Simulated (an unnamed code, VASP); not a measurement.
## One calculation of InPd, two programs

```
CELL_PARAMETERS angstrom
3.38244 0.00000 0.00000
0.00000 3.38244 0.00000
0.00000 0.00000 3.15091
ATOMIC_POSITIONS crystal
In 0.99462 0.00000 0.00000
Pd 0.50581 0.50000 0.50000
```

Change from the starting cell: mode 4 frozen in at -0.019 Å, strain +e along z and -e/2 along x and y -0.0467.

Alike in both runs: task single point; functional PBE; k mesh 14 × 14 × 14; occupations gaussian, width 0.15 eV; no spin polarisation.

|  | VASP | unnamed code |
| --- | --- | --- |
| version | VASP 6.6.1 | unnamed code |
| potentials or method | VASP PAW PBE potentials, release 64 (In_d, Pd) | scalar-relativistic, plane waves, PAW |
| plane-wave cutoff (eV) | 520 | 420 |
| valence electrons in the cell | 23 | 31 |

|  | VASP | unnamed code | unnamed code less VASP |
| --- | --- | --- | --- |
| gap on the k mesh at the Fermi level (eV) | none | none | - |
| pressure (GPa) | 0.4 | 0.4 | -0.02 |
| traceless stress, the component that is largest in VASP (GPa) | 1.66 | 1.67 | +0.003 |
| rms of the force components (eV/Å) | 0.081 | 0.080 | -0.0009 |

Atom by atom the forces differ by 0.001 eV/Å (rms over components). A gap of «none» marks a metal or a gap that the smearing closes. The functional is the same, so the differences come from potentials, cutoffs and numerics. VASP's potentials hold 23 valence electrons a cell and the unnamed code's 31, so a difference there can come from the potentials and not from the codes.

Time and hardware:

- unnamed code: 20 s of wall time on 1 thread of an Intel Xeon 6975P-C (Granite Rapids), started by `dft run input.yaml --threads 1 --pin off --max-ram 2048MiB --backend cpu --events-out ev --progress --plain --runs-dir out`.

Each run was timed once on a host shared with other jobs, which can slow it. A run may also have computed things that aren't shown. The unnamed code was a development build.
